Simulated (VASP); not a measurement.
Ta: single point with PBEsol

Crystal: Ta.

```xyz
1
Lattice="-1.6419 1.6419 1.6419 1.6419 -1.6419 1.6419 1.6419 1.6419 -1.6419" Properties=species:S:1:pos:R:3 pbc="T T T"
Ta    0.0000    0.0000    0.0000
```

```
Program                : VASP 6.6.1
Task                   : single point
Functional             : PBEsol
Potentials or basis    : VASP PAW PBE potentials, release 64 (Ta_pv)
Cutoff                 : 500 eV
k mesh                 : 22 × 22 × 22
Occupations            : fermi-dirac, width 0.1 eV
Spin                   : no spin polarisation
Dipole correction      : no
Further INCAR settings : ALGO = Normal; EDIFF = 1e-06; NBANDS = 12
```

| Property | Result |
| --- | --- |
| Pressure | -0.1 GPa |
| Band gap on the k mesh | zero (an odd number of electrons rules out a gap without spin polarisation) |

Levels at points of the mesh, in eV from the Fermi level:
```csv
k point,band 3,band 4,band 5,band 6,band 7,band 8,band 9,band 10
"(0.00, 0.00, 0.00)",-32.96,-8.00,0.71,0.71,0.71,4.05,4.05,15.12
"(0.50, 0.00, 0.00)",-32.97,-4.47,-1.61,1.68,3.94,4.99,7.97,11.98
"(0.50, 0.50, 0.50)",-33.83,-3.92,-3.92,6.98,6.98,6.98,8.81,8.81
```

Wall time 31 s on 1 thread of Intel Xeon 8481C (shared host), peak memory 0.19 GiB.

Caveat: the PAW data sets were made with another functional, which shifts forces and pressure a little; spin-orbit coupling is left out, which moves the levels of the heavy elements.
